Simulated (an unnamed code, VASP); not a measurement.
## MgH2Ir2: VASP beside the unnamed code

```
Mg H Ir
1.0
     2.87382    0.00000    0.00000
    -1.43691    2.48880    0.00000
     0.00000    0.00000    8.12295
Mg H Ir
1 2 2
Cartesian
  0.0000 0.0000 0.0000
  0.0000 1.6592 1.9820
  1.4369 0.8296 6.1410
  0.0000 0.0000 2.7218
  0.0000 0.0000 5.4012
```

Alike in both runs: functional PBE; k mesh 6 × 6 × 4; occupations gaussian, width 0.1 eV; no spin polarisation.

The unnamed code relaxed the structure, and its values are those at the end. VASP's run is a single point on that final structure, the one shown.

|  | VASP | unnamed code |
| --- | --- | --- |
| version | VASP 6.6.1 | unnamed code |
| potentials or method | VASP PAW PBE potentials, release 64 (Mg, H, Ir) | scalar-relativistic, plane waves, PAW |
| plane-wave cutoff (eV) | 520 | 420 |
| valence electrons in the cell | 22 | 46 |

|  | VASP | unnamed code | unnamed code less VASP |
| --- | --- | --- | --- |
| gap on the k mesh at the Fermi level (eV) | none | none | - |
| pressure (GPa) | 0.2 | -0.1 | -0.31 |
| rms of the force components (eV/Å) | 0.010 | 0.005 | -0.0043 |

A gap of «none» marks a metal or a gap that the smearing closes. VASP's potentials hold 22 valence electrons a cell and the unnamed code's 46, so a difference there can come from the potentials and not from the codes.

The k mesh is coarse, so the values compare programs but aren't converged. Spin-orbit coupling is off throughout.

Cost of the runs:

- unnamed code: 68 s of wall time on 1 thread of an Arm Neoverse V1, started by `dft run input.yaml --threads 1 --pin off --max-ram 2560MiB --backend cpu --events-out ev --progress --plain --runs-dir out`.

Each run was timed once on a shared host, so it is rough. The unnamed code's time covers its whole relaxation, of 25 steps. The unnamed code was a development build.
